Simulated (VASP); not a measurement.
# MnS (F-43m) in VASP: notebook

The runs below take MnS through vibrations by perturbation theory, with PBEsol.

Everything below comes from runs of VASP 6.6.1. Logs are shortened: lines on timing, memory, paths and dates and some standing lists are left out, and cuts for length are marked.

### 1 The cell of the first run

It takes space group F-43m (No. 216, cubic). The conventional cell has a = 4.712 Å, b = 4.712 Å, c = 4.712 Å, α = 90.00°, β = 90.00°, γ = 90.00°. Mn (site symmetry -43m) has 4 S at 2.04 Å within 2.7 Å. Within 2.7 Å of S (site symmetry -43m) lie 4 Mn at 2.04 Å.

### 2 Vibrations by perturbation theory, PBEsol

INCAR

```
PREC = Accurate ; ENCUT = 520
EDIFF = 1E-8 ; ISMEAR = 0
SIGMA = 0.2 ; LREAL = F
LASPH = T ; NELM = 60
ALGO = Normal ; ISIF = 2
LWAVE = F ; LCHARG = F
GGA = PS ; IBRION = 8
NSW = 1
```

KPOINTS

```
Automatic mesh
0
Gamma
  16 16 16
```

POSCAR

```
MnS
1.0
    0.0000000000      2.3560630952      2.3560630952
    2.3560630952      0.0000000000      2.3560630952
    2.3560630952      2.3560630952      0.0000000000
Mn S
1 1
Direct
    0.0000000000      0.0000000000      0.0000000000
    0.7500000000      0.7500000000      0.7500000000
```

Potentials or basis: VASP PAW PBE potentials, release 64 (Mn_pv, S).

On the command line:

```console
> cat potpaw_PBE.64/Mn_pv/POTCAR potpaw_PBE.64/S/POTCAR > POTCAR
> mpirun -np 1 vasp_std > vasp.out
```

OUTCAR:

```text
PREC = Accurate
   ENCUT = 520
   EDIFF = 1E-8
   ISMEAR = 0
   LREAL = F
   LASPH = T
   NELM = 60
   ISIF = 2
   GGA = PS
   IBRION = 8
   NSW = 1

 ion  position               nearest neighbor table
   1  0.000  0.000  0.000-   2 2.04   2 2.04   2 2.04   2 2.04
   2  0.750  0.750  0.750-   1 2.04   1 2.04   1 2.04   1 2.04

  LATTYP: Found a face centered cubic cell.
 ALAT       =     4.7121261904

  Lattice vectors:

 A1 = (   0.0000000000,   2.3560630952,   2.3560630952)
 A2 = (   2.3560630952,   0.0000000000,   2.3560630952)
 A3 = (   2.3560630952,   2.3560630952,   0.0000000000)

Analysis of symmetry for initial positions (statically):
=====================================================================
 Subroutine PRICEL returns:
 Original cell was already a primitive cell.

 Routine SETGRP: Setting up the symmetry group for a
 face centered cubic supercell.

 Subroutine GETGRP returns: Found 24 space group operations
 (whereof 24 operations were pure point group operations)
 out of a pool of 48 trial point group operations.

The static configuration has the point symmetry T_d .

Analysis of symmetry for dynamics (positions and initial velocities):
=====================================================================
 Subroutine PRICEL returns:
 Original cell was already a primitive cell.

 Routine SETGRP: Setting up the symmetry group for a
 face centered cubic supercell.

 Subroutine GETGRP returns: Found 24 space group operations
 (whereof 24 operations were pure point group operations)
 out of a pool of 48 trial point group operations.

The dynamic configuration has the point symmetry T_d .

 Subroutine INISYM returns: Found 24 space group operations
 (whereof 24 operations are pure point group operations),
 and found     1 'primitive' translations

----------------------------------------------------------------------------------------

                                     Primitive cell

  volume of cell :      26.1572

  direct lattice vectors                    reciprocal lattice vectors
     0.000000000  2.356063095  2.356063095    -0.212218425  0.212218425  0.212218425
     2.356063095  0.000000000  2.356063095     0.212218425 -0.212218425  0.212218425
     2.356063095  2.356063095  0.000000000     0.212218425  0.212218425 -0.212218425

  length of vectors
     3.331976383  3.331976383  3.331976383     0.367573095  0.367573095  0.367573095

  position of ions in fractional coordinates (direct lattice)
     0.000000000  0.000000000  0.000000000
     0.750000000  0.750000000  0.750000000

  ion indices of the primitive-cell ions
   primitive index   ion index
                 1           1
                 2           2

----------------------------------------------------------------------------------------

 KPOINTS: Automatic mesh

Automatic generation of k-mesh.
 Grid dimensions read from file:
 generate k-points for:   16   16   16

 Generating k-lattice:

  Cartesian coordinates                     Fractional coordinates (reciprocal lattice)
    -0.013263652  0.013263652  0.013263652     0.062500000  0.000000000  0.000000000
     0.013263652 -0.013263652  0.013263652     0.000000000  0.062500000  0.000000000
     0.013263652  0.013263652 -0.013263652     0.000000000  0.000000000  0.062500000

  Length of vectors
     0.022973318  0.022973318  0.022973318

  Shift w.r.t. Gamma in fractional coordinates (k-lattice)
     0.000000000  0.000000000  0.000000000

 Subroutine IBZKPT returns following result:
[... 83 lines left out ...]
  volume of cell :       26.16
 maximum number of plane-waves:       725
 NGX is ok and might be reduce to    28
   NGX = 13   NGY = 13   NGZ = 13

--------------------------------------- Ionic step        1  -------------------------------------------

 number of electron      18.9999990 magnetization

 Free energy of the ion-electron system (eV)
  ---------------------------------------------------
  ext. energy  EPLUGINS =         0.00000000
  ---------------------------------------------------
  free energy    TOTEN  =       -14.54764962 eV

  energy without entropy =      -14.50678811  energy(sigma->0) =      -14.52721887

 E-fermi :   9.0769     XC(G=0): -12.1769

 val. band max:        9.0639160504   @ k =   0.5000   0.2500   0.1250
 cond. band min:       9.0854346598   @ k =   0.4375   0.3125   0.0000
 fundamental gap:      0.0215186094
 Fermi energy:         9.0769139253

 k-point     1 :       0.0000    0.0000    0.0000
  band No.  band energies     occupation
      1     -38.4724      2.00000
      2     -38.4724      2.00000
      3     -38.4724      2.00000
      4      -7.0014      2.00000
      5       3.8390      2.00000
      6       3.8390      2.00000
      7       3.8390      2.00000
      8       8.1082      2.00000
      9       8.1083      2.00000
     10      13.6720      0.00000
     11      13.6720      0.00000
     12      13.6720      0.00000
     13      13.7142      0.00000
[... 354 lines left out ...]
  band No.  band energies     occupation
      1     -38.4772      2.00000
      2     -38.4739      2.00000
      3     -38.4729      2.00000
      4      -6.8628      2.00000
      5       3.6226      2.00000
      6       3.8791      2.00000
      7       3.8929      2.00000
      8       8.0129      2.00000
      9       8.1176      2.00000
     10      12.9003      0.00000
     11      13.1673      0.00000
     12      13.6503      0.00000
     13      14.4423      0.00000

 [... further k-points ...]

------------------------ aborting loop because EDIFF is reached ----------------------------------------

  FORCE on cell =-STRESS in cart. coord.  units (eV):
  Direction    XX          YY          ZZ          XY          YZ          ZX
  --------------------------------------------------------------------------------------
  -------------------------------------------------------------------------------------
  Total        4.1200916      4.1200916      4.1200916      0.0000000      0.0000000      0.0000000
  in kB      252.3635972    252.3635972    252.3635972      0.0000000      0.0000000      0.0000000
  external PRESSURE =     252.3635972 kB  Pullay stress =       0.0000000 kB

 VOLUME and BASIS-vectors are now :
 -----------------------------------------------------------------------------
  energy-cutoff  :      520.00
  volume of cell :       26.16
      direct lattice vectors                 reciprocal lattice vectors
     0.000000000  2.356063095  2.356063095    -0.212218425  0.212218425  0.212218425
     2.356063095  0.000000000  2.356063095     0.212218425 -0.212218425  0.212218425
     2.356063095  2.356063095  0.000000000     0.212218425  0.212218425 -0.212218425

 POSITION                                       TOTAL-FORCE (eV/Angst)
 -----------------------------------------------------------------------------------
      0.00000      0.00000      0.00000         0.000000      0.000000      0.000000
      3.53409      3.53409      3.53409        -0.000000     -0.000000     -0.000000
 -----------------------------------------------------------------------------------
    total drift:                               -0.000001     -0.000001     -0.000002

  FREE ENERGIE OF THE ION-ELECTRON SYSTEM (eV)
  ---------------------------------------------------
  free  energy   TOTEN  =       -14.5476496211 eV

  energy  without entropy=      -14.5067881143  energy(sigma->0) =      -14.52721887

[... ionic steps 2 to 3 ...]

--------------------------------------- Ionic step        4  -------------------------------------------

------------------------ aborting loop because EDIFF is reached ----------------------------------------

[... ionic steps 5 to 6 ...]

--------------------------------------- Ionic step        7  -------------------------------------------

 Free energy of the ion-electron system (eV)
  ---------------------------------------------------
  ---------------------------------------------------
  free energy    TOTEN  =        -0.10055072 eV

  energy without entropy =       -0.10055072

------------------------ aborting loop because EDIFF is reached ----------------------------------------

 INTERNAL STRAIN TENSOR  FOR ION    2  DIRECTION 1   (eV/Angst):
 -----------------------------------------------------------------------------
     0.01080  0.00000  0.00000
     0.00000 -0.00508 23.85576
     0.00000 23.85576 -0.00508

 INTERNAL STRAIN TENSOR FOR ION    2 for displacements in x,y,z  (eV/Angst):
          X           Y           Z          XY          YZ          ZX
  --------------------------------------------------------------------------------
  x    -0.00000    -0.00000    -0.00000     0.00000    23.85576     0.00000
  y     0.00000    -0.00000     0.00000     0.00000     0.00000    23.85576
  z    -0.00000    -0.00000    -0.00000    23.85576     0.00000     0.00000

 SECOND DERIVATIVES (NOT SYMMETRIZED)
 ------------------------------------
               1X          1Y          1Z          2X          2Y          2Z
  1X   -21.485644    0.000000    0.000000   21.485644    0.000000    0.000000
  1Y     0.000000  -21.485644    0.000000    0.000000   21.485644    0.000000
  1Z     0.000000    0.000000  -21.485644    0.000000    0.000000   21.485644
  2X    21.523491    0.000000    0.000000  -21.523491    0.000000    0.000000
  2Y     0.000000   21.523491    0.000000    0.000000  -21.523491    0.000000
  2Z     0.000000    0.000000   21.523491    0.000000    0.000000  -21.523491

 Eigenvectors and eigenvalues of the dynamical matrix
 ----------------------------------------------------

   1 f  =   16.113027 THz   101.241136 2PiTHz  537.472733 cm-1    66.638096 meV
             X         Y         Z           dx          dy          dz
      0.000000  0.000000  0.000000     0.606752   -0.000000    0.000000
      3.534095  3.534095  3.534095    -0.794891    0.000000    0.000000
[... 21 lines left out ...]
   6 f/i=    0.006838 THz     0.042967 2PiTHz    0.228107 cm-1     0.028282 meV
             X         Y         Z           dx          dy          dz
      0.000000  0.000000  0.000000     0.000000    0.000000    0.794891
      3.534095  3.534095  3.534095     0.000000    0.000000    0.606752

--------------------------------------------------------------------------------------------------------

 ELASTIC MODULI CONTR FROM IONIC RELAXATION (kBar)
 Direction    XX          YY          ZZ          XY          YZ          ZX
 --------------------------------------------------------------------------------
 XX          -0.0000     -0.0000     -0.0000      0.0000      0.0000     -0.0000
 YY          -0.0000     -0.0000     -0.0000      0.0000      0.0000      0.0000
 ZZ          -0.0000     -0.0000     -0.0000      0.0000      0.0000     -0.0000
 XY           0.0000      0.0000      0.0000  -1532.0619      0.0000      0.0000
 YZ           0.0000      0.0000      0.0000      0.0000  -1532.0619      0.0000
 ZX          -0.0000      0.0000     -0.0000      0.0000      0.0000  -1532.0619
 --------------------------------------------------------------------------------
```

Run time: 6.7 min. Hardware: 1 thread of Intel Xeon 6975P-C (Granite Rapids), shared host; peak memory 0.55 GiB.

Results:

- Highest phonon frequency at Γ, LO-TO splitting left out: 537 cm⁻¹

Phonon frequencies in cm⁻¹ (negative: imaginary):
```csv
q point,frequencies
"(0.000, 0.000, 0.000)",0 0 0 537 537 537
```

Caveat: the cell stands under pressure or tension, which shifts response properties; the PAW data sets were made with another functional, which shifts forces and pressure a little; the run has no spin polarisation. Spin polarisation is off, so any magnetic state and its effect on volume and gap are missing.

[end of part 1 of 2]
